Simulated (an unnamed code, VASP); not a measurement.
MgSe: VASP beside the unnamed code

The input INCAR:

```
  PREC = Accurate
  ENCUT = 600
  EDIFF = 1E-6
  ISMEAR = -5
  SIGMA = 0.1
  LREAL = False
  LASPH = True
  NELM = 120
  ALGO = Normal
  ISIF = 2
  LWAVE = False
  LCHARG = False
  GGA = PE
  NBANDS = 11
  GGA_COMPAT = False
```

KPOINTS

```
Automatic mesh
0
Gamma
  4 4 4
```

File POSCAR:

```
MgSe
1.0
    0.0000000000      2.9689276942      2.9689276942
    2.9689276942      0.0000000000      2.9689276942
    2.9689276942      2.9689276942      0.0000000000
Mg Se
1 1
Direct
    0.0000000000      0.0000000000      0.0000000000
    0.2500000000      0.2500000000      0.2500000000
```

Input for the unnamed code:

```yaml
crystal:
  lattice:
    - [0.0, 2.9689276942, 2.9689276942]
    - [2.9689276942, 0.0, 2.9689276942]
    - [2.9689276942, 2.9689276942, 0.0]
  atoms:
    - { symbol: Mg, position: [0.0, 0.0, 0.0] }
    - { symbol: Se, position: [0.25, 0.25, 0.25] }
basis: {}
kpoints:
  mp_grid: { grid: [4, 4, 4] }
hamiltonian:
  xc: pbe
scf:
  occupations: { method: tetrahedron }
  mixing: { beta: 0.086, preconditioner: local_kerker }
  max_iter: 82
output:
  forces: true
  stress: true
  eigenvalues: true
```

Alike in both runs: task single point; functional PBE; k mesh 4 × 4 × 4; occupations tetrahedron; no spin polarisation.

|  | VASP | unnamed code |
| --- | --- | --- |
| version | VASP 6.6.1 | unnamed code |
| potentials or method | VASP PAW PBE potentials, release 64 (Mg, Se) | scalar-relativistic, plane waves, PAW |
| plane-wave cutoff (eV) | 600 | 420 |
| valence electrons in the cell | 8 | 26 |

The unnamed code gave:

* gap on the k mesh at the Fermi level (eV): 2.66
* least direct gap on the mesh (eV): 2.66
* pressure (GPa): 1.5

Q: What did VASP give for the same quantities?

A: gap on the k mesh at the Fermi level (eV): 2.65; least direct gap on the mesh (eV): 2.65; pressure (GPa): 1.4.

VASP's potentials hold 8 valence electrons a cell and the unnamed code's 26, so a difference there can come from the potentials and not from the codes. The unnamed code's warnings: band table not solved further, tetrahedron derivatives may miss energy slope.

The k mesh is coarse, so the values compare programs but aren't converged.

Time and hardware:

- unnamed code: 3.1 s of wall time on 1 thread (processor not recorded), started by `dft run input.yaml --threads 1 --pin off --max-ram 1331MiB --backend cpu --events-out ev --progress --plain --runs-dir out`.

Each run was timed once on a shared host, so it is rough. A time includes anything else that the run computed. The unnamed code was a development build. These times show the scale of the cost.
